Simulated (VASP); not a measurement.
A run of VASP 6.6.1:

Contents of INCAR:

```
SYSTEM = SrMo
  PREC = Accurate
  ENCUT = 600
  EDIFF = 1E-6
  ISMEAR = 0
  SIGMA = 0.1
  LREAL = .False.
  LASPH = .True.
  NELM = 60
  ALGO = Fast
  ISIF = 3
  LWAVE = .False.
  LCHARG = .False.
  GGA = PE
  IBRION = 2
  NSW = 90
  EDIFFG = -0.04
```

File KPOINTS:

```
regular mesh
0
Gamma
  4 4 6
  0 0 0
```

The input POSCAR:

```
SrMo
1.0
    2.8196543910     -6.0334084135      0.0000000000
    2.8196543910      6.0334084135      0.0000000000
    0.0000000000      0.0000000000      3.5462856507
Sr Mo
2 2
Direct
    0.6409970489      0.3590029511      0.7500000000
    0.3590029511      0.6409970489      0.2500000000
    0.9352059866      0.0647940134      0.7500000000
    0.0647940134      0.9352059866      0.2500000000
```

Potentials or basis: VASP PAW PBE potentials, release 64 (Sr_sv, Mo_sv).

Launch:

```sh
$ cat potpaw_PBE.64/Sr_sv/POTCAR potpaw_PBE.64/Mo_sv/POTCAR > POTCAR
$ mpirun -np 1 vasp_std > vasp.out
```

Hardware: 1 thread of Intel Xeon 8259CL, on a shared host.

Task: How long does it take, and how much memory?

Result: Run time: 22 min on 1 thread of Intel Xeon 8259CL, on a shared host, peak memory 0.36 GiB. Counts: scf iterations 79, k points 28, ion steps 7.
